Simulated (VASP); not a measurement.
# Si2W (P6/mmm) in VASP: further runs, part 2 of 2

VASP 6.6.1. The steps go on from the part before.

**4. Relaxation of cell and atoms, PBE**

This run uses another cell than the first one, of 15.68 Å³/atom.

INCAR

```
PREC     = Accurate       # precision mode
ENCUT    = 500            # plane-wave cutoff, eV
EDIFF    = 1E-7           # SCF threshold, eV
ISMEAR   = 0              # smearing method
SIGMA    = 0.1            # smearing width, eV
LREAL    = False          # projectors in reciprocal space
LASPH    = True           # aspherical terms in the spheres
NELM     = 120            # most SCF steps
ALGO     = Normal         # electronic algorithm
ISIF     = 3              # what is computed and relaxed
LWAVE    = False          # write WAVECAR
LCHARG   = False          # write CHGCAR
GGA      = PE             # functional
IBRION   = 2              # ionic algorithm
NSW      = 90             # ionic steps
EDIFFG   = -0.04          # ionic threshold
GGA_COMPAT= False        
NELMIN   = 4
```

KPOINTS

```
regular mesh
0
Gamma
  6 6 6
```

POSCAR

```
Si2W
1.0
    4.4978961069      0.0000000000      0.0000000000
   -2.2489480535      3.8952922922      0.0000000000
    0.0000000000      0.0000000000      2.6842502448
Si W
2 1
Direct
    0.3333333333      0.6666666667      0.0000000000
    0.6666666667      0.3333333333      0.0000000000
    0.0000000000      0.0000000000      0.0000000000
```

The run is started by

```bash
cat potpaw_PBE.64/Si/POTCAR potpaw_PBE.64/W_sv/POTCAR > POTCAR
mpirun -np 1 vasp_std > vasp.out
```

Run time: 93 s. Hardware: 1 thread of Intel Xeon (Emerald Rapids), shared host; peak memory 0.18 GiB.

The run converged. Its results:

```yaml
Free_energy: -22.7674 eV
Relaxed_volume: 15.39 Å³/atom
Relaxed_cell: a = 4.578 Å, b = 4.578 Å, c = 2.543 Å, α = 90.00°, β = 90.00°, γ = 120.00°
Space_group_after_relaxing_to_0.1_Å: P6/mmm (No. 191)
Energy_gained_by_relaxing: 62.2 meV/atom
Ionic_steps: 6
Pressure_after_relaxing: 0.0 GPa
Band_gap_on_the_k_mesh: zero (bands 11 and 12 overlap by 2.84 eV)
```

Stress tensor (GPa, compression positive):
```
 0.13  0.00  0.00
 0.00  0.13  0.00
 0.00  0.00 -0.22
```

Step by step:
```
step  energy change (eV)  largest force (eV/Å)  pressure (GPa)  volume (Å³)
   1              0.0000                0.0000           -0.98        47.03
   2             -0.1467                0.0000            0.08        46.22
   3             -0.1853                0.0000           -1.11        46.47
   4             -0.1853                0.0000           -1.19        46.49
   5             -0.1847                0.0000            1.53        45.77
   6             -0.1865                0.0000            0.01        46.16
```

Final structure:
```yaml
crystal:
  lattice:
    - [4.57804, 0.00000, 0.00000]
    - [-2.28902, 3.96470, 0.00000]
    - [0.00000, 0.00000, 2.54344]
  atoms:
    - { symbol: Si, position: [0.33333, 0.66667, 0.00000] }
    - { symbol: Si, position: [0.66667, 0.33333, 0.00000] }
    - { symbol: W, position: [0.00000, 0.00000, 0.00000] }
```

Levels at points of the mesh, in eV from the Fermi level:
| k point | band 7 | band 8 | band 9 | band 10 | band 11 | band 12 | band 13 | band 14 | band 15 |
| --- | --- | --- | --- | --- | --- | --- | --- | --- | --- |
| (0.00, 0.00, 0.00) | -5.74 | -5.42 | -4.33 | -0.75 | -0.75 | 3.21 | 3.44 | 3.44 | 4.05 |
| (0.50, 0.00, 0.00) | -5.35 | -4.80 | -3.59 | -2.30 | 1.47 | 2.92 | 3.10 | 3.38 | 5.36 |
| (0.00, 0.00, 0.50) | -3.06 | -3.06 | -2.91 | -2.91 | -0.69 | 0.53 | 3.28 | 3.28 | 3.72 |
| (0.50, 0.00, 0.50) | -5.92 | -3.31 | -3.30 | -1.68 | -1.12 | -0.58 | 0.24 | 2.71 | 4.81 |

Caveat: the k points lie up to 0.41 Å⁻¹ apart in the final cell, too coarse for converged energies and pressures of a metal; spin-orbit coupling is left out, which moves the levels of the heavy elements.

**5. Relaxation of cell and atoms, PBE**

This run uses another cell than the first one, of 16.57 Å³/atom.

INCAR

```
PREC = Accurate
ENCUT = 500
EDIFF = 1E-7
ISMEAR = 0
SIGMA = 0.1
LREAL = F
LASPH = T
NELM = 120
ALGO = Normal
ISIF = 3
LWAVE = F
LCHARG = F
GGA = PE
IBRION = 2
NSW = 90
EDIFFG = -0.04
GGA_COMPAT = F
NELMIN = 4
```

KPOINTS

```
regular mesh
0
Gamma
  6 6 4
```

POSCAR

```
Si2W
1.0
    3.7523086900      0.0000000000      0.0000000000
   -1.8761543500      3.2495946500      0.0000000000
    0.0000000000      0.0000000000      4.0778858000
Si W
2 1
Direct
    0.3333333300      0.6666666700      0.0000000000
    0.6666666700      0.3333333300      0.0000000000
    0.0000000000      0.0000000000      0.0000000000
```

The run is started by

```bash
cat potpaw_PBE.64/Si/POTCAR potpaw_PBE.64/W_sv/POTCAR > POTCAR
mpirun -np 1 vasp_std > vasp.out
```

It took 3 min on 1 thread of Intel Xeon 8481C, shared host; peak memory 0.18 GiB.

It converged, with:

```yaml
Free_energy: -22.3565 eV
Relaxed_volume: 15.68 Å³/atom
Relaxed_cell: a = 4.497 Å, b = 4.497 Å, c = 2.686 Å, α = 90.00°, β = 90.00°, γ = 120.00°
Space_group_after_relaxing_to_0.1_Å: P6/mmm (No. 191)
Pressure_after_relaxing: 0.0 GPa
Band_gap_on_the_k_mesh: zero (bands 11 and 12 overlap by 3.31 eV)
```

Final structure:
```
CELL_PARAMETERS angstrom
4.49709 0.00000 0.00000
-2.24854 3.89459 0.00000
0.00000 0.00000 2.68593
ATOMIC_POSITIONS crystal
Si 0.33333 0.66667 0.00000
Si 0.66667 0.33333 0.00000
W 0.00000 0.00000 0.00000
```

Levels at points of the mesh, in eV from the Fermi level:
```csv
k point,band 7,band 8,band 9,band 10,band 11,band 12,band 13,band 14,band 15
"(0.00, 0.00, 0.00)",-5.57,-4.68,-3.44,-0.26,-0.26,2.95,3.90,4.61,4.61
"(0.50, 0.00, 0.00)",-4.79,-4.51,-2.86,-2.02,2.05,2.36,2.84,3.65,5.87
"(0.00, 0.00, 0.50)",-3.52,-3.52,-2.17,-2.17,-0.05,0.20,3.05,3.05,3.96
"(0.50, 0.00, 0.50)",-5.64,-3.04,-2.66,-1.96,-1.57,-0.76,1.21,2.82,4.95
```

Caveat: the k points lie up to 0.58 Å⁻¹ apart in the final cell, too coarse for converged energies and pressures of a metal; a cell axis changed by over 15 % at a fixed basis, so the end point is rough; spin-orbit coupling is left out, which moves the levels of the heavy elements.

**6. Summary**

| task | cell | k mesh | gap on the mesh (eV) | pressure (GPa) | relaxed volume (Å³/atom) |
| --- | --- | --- | --- | --- | --- |
| single point | a = 4.580, b = 4.580, c = 2.541 Å, angles 90.0, 90.0, 120.0°, 3 atoms | 6 × 6 × 6 | none | 0.0 | - |
| single point | a = 4.537, b = 4.537, c = 2.599 Å, angles 90.0, 90.0, 120.0°, 3 atoms | 12 × 12 × 18 | none | 0.1 | - |
| relaxation of cell and atoms | relaxed from a = 4.498, b = 4.498, c = 2.684 Å, angles 90.0, 90.0, 120.0°, 3 atoms | 6 × 6 × 6 | none | 0.0 | 15.39 |
| relaxation of cell and atoms | relaxed from a = 3.752, b = 3.752, c = 4.078 Å, angles 90.0, 90.0, 120.0°, 3 atoms | 6 × 6 × 4 | none | 0.0 | 15.68 |

Alike in all rows: level PBE; potentials or basis VASP PAW PBE potentials, release 64 (Si, W_sv); no spin polarisation; cutoff (eV) 500; smearing gaussian 0.1 eV.

Caveats: some runs use coarse meshes; spin-orbit coupling is left out, which moves the levels of the heavy elements; a cell axis changed by over 15 % at a fixed basis, so the end point is rough (at least some runs).

Total energies depend on the potentials used, so only differences within one code and one set of settings carry meaning.
